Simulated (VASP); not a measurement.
Crystal: NbReMo.

```
Nb Re Mo
1.0
     0.00000    2.26726    6.78044
     1.59665    0.00000    6.78044
     1.59665    2.26726    0.00000
Nb Re Mo
1 1 1
Direct
  0.33215 0.33215 0.66785
  0.66430 0.66430 0.33570
  0.00355 0.00355 0.99645
```

```yaml
Program: VASP 6.6.1
Task: relaxation of cell and atoms
Functional: PBEsol
Potentials_or_basis: VASP PAW PBE potentials, release 64 (Nb_sv, Re, Mo_sv)
Cutoff: 600 eV
k_mesh: 8 × 8 × 8
Occupations: gaussian, width 0.1 eV
Spin: no spin polarisation
```

At the start: pressure -10.7 GPa; volume 16.36 Å³/atom.

How do energy, volume and symmetry change on relaxing?

Over 6 steps the energy falls by 23.4 meV/atom and the volume is 15.68 Å³/atom (-4.2 %); space group Fmm2 (No. 42, to 0.1 Å) before and after.

Step by step:
```csv
step,energy change (eV),largest force (eV/Å),pressure (GPa),volume (Å³)
1,0.0000,0.1636,-10.72,49.09
2,0.5955,0.7909,44.05,41.71
3,-0.0697,0.0133,-0.52,47.17
4,-0.0698,0.0177,-0.07,47.10
5,-0.0698,0.0199,0.12,47.06
6,-0.0702,0.0057,0.17,47.05
```

Final structure:
```yaml
crystal:
  lattice:
    - [0.00000, 2.23745, 6.70116]
    - [1.56901, 0.00000, 6.70116]
    - [1.56901, 2.23745, 0.00000]
  atoms:
    - { symbol: Nb, position: [0.33214, 0.33214, 0.66786] }
    - { symbol: Re, position: [0.66421, 0.66421, 0.33579] }
    - { symbol: Mo, position: [0.00364, 0.00364, 0.99636] }
```

Caveat: the PAW data sets were made with another functional, which shifts forces and pressure a little.

Run time: the PBEsol cell relaxation behind this (3 atoms in its input) took 8.4 min of wall time on one MPI rank of Intel Xeon 6975P-C (Granite Rapids). Launch command: `mpirun -np 1 vasp_std > vasp.out`. The host was shared with other jobs, which can slow a run.
